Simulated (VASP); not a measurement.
Here is a VASP 6.6.1 calculation.

The input POSCAR:

```
KF
1.0
    0.0000000000      2.6589566634      2.6589566634
    2.6589566634      0.0000000000      2.6589566634
    2.6589566634      2.6589566634      0.0000000000
K F
1 1
Direct
    0.0000000000      0.0000000000      0.0000000000
    0.5000000000      0.5000000000      0.5000000000
```

Contents of INCAR.step1:

```
PREC     = Accurate       # precision mode
ENCUT    = 660            # plane-wave cutoff, eV
ISMEAR   = 0              # smearing method
SIGMA    = 0.01           # smearing width, eV
LREAL    = F              # projectors in reciprocal space
LASPH    = T              # aspherical terms in the spheres
NELM     = 120            # most SCF steps
NBANDS   = 15             # bands
GGA      = PE             # functional
ALGO     = Normal         # electronic algorithm
EDIFF    = 1E-5           # SCF threshold, eV
LWAVE    = T              # write WAVECAR
LCHARG   = F              # write CHGCAR
GGA_COMPAT= F
```

INCAR.step2

```
PREC     = Accurate       # precision mode
ENCUT    = 660            # plane-wave cutoff, eV
EDIFF    = 1E-6           # SCF threshold, eV
ISMEAR   = 0              # smearing method
SIGMA    = 0.01           # smearing width, eV
LREAL    = F              # projectors in reciprocal space
LASPH    = T              # aspherical terms in the spheres
NELM     = 120            # most SCF steps
ALGO     = Normal         # electronic algorithm
ISIF     = 2              # what is computed and relaxed
LWAVE    = F              # write WAVECAR
LCHARG   = F              # write CHGCAR
METAGGA  = R2SCAN         # meta-GGA
LMIXTAU  = T            
NBANDS   = 15             # bands
ISTART   = 1            
GGA_COMPAT= F
```

The input KPOINTS:

```
Automatic mesh
0
Gamma
  6 6 6
```

Potentials or basis: VASP PAW PBE potentials, release 64 (K_sv, F).

Command:

```bash
$ cat potpaw_PBE.64/K_sv/POTCAR potpaw_PBE.64/F/POTCAR > POTCAR
$ cp INCAR.step1 INCAR
$ mpirun -np 1 vasp_std > vasp.out
$ cp INCAR.step2 INCAR
$ mpirun -np 1 vasp_std > vasp.out
```

(1) Predict the band gap on the k mesh.

(2) What does it give for the pressure?

Results:

(1) 6.91 eV.

(2) -0.1 GPa.

Caveat: the PAW data sets were made with another functional, which shifts forces and pressure a little.

The r2SCAN single point behind this (2 atoms in its input) took 53 s (wall time) on one MPI rank of Intel Xeon (Emerald Rapids). The host was shared with other jobs.
